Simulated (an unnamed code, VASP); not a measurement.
YN: VASP beside the unnamed code

```
Y N
1.0
     0.00000    2.63372    2.63372
     2.63372    0.00000    2.63372
     2.63372    2.63372    0.00000
Y N
1 1
Direct
  0.00000 0.00000 0.00000
  0.25000 0.25000 0.25000
```

Alike in both runs: task single point; functional LDA; k mesh 8 × 8 × 8; no spin polarisation.

|  | VASP | unnamed code |
| --- | --- | --- |
| version | VASP 6.6.1 | unnamed code |
| potentials or method | VASP PAW LDA potentials, release 64 (Y_sv, N) | plane waves, PAW |
| plane-wave cutoff (eV) | 600 | 420 |
| occupations | gaussian, width 0.01 eV | fixed |
| valence electrons in the cell | 16 | 16 |

```csv
,VASP,unnamed code,unnamed code less VASP
gap on the k mesh at the Fermi level (eV),1.98,1.99,+0.008
```

LDA's correlation is that of Perdew and Zunger in VASP and of Perdew and Wang (1992) in the unnamed code.

How long it took:

|  | VASP | unnamed code |
| --- | --- | --- |
| wall time | not given | 6 s |
| run on | 1 core | 4 threads |
| processor | AMD EPYC 7R13 | Arm Neoverse V1 |
| launch command | `mpirun -np 1 vasp_std > vasp.out` | `dft run input.yaml --threads 4 --pin off --max-ram 3686MiB --backend cpu --events-out ev --progress --plain --runs-dir out` |

Each time is that of a single run on a host shared with other jobs, which can slow it. A time includes anything else that the run computed. The unnamed code was a development build.
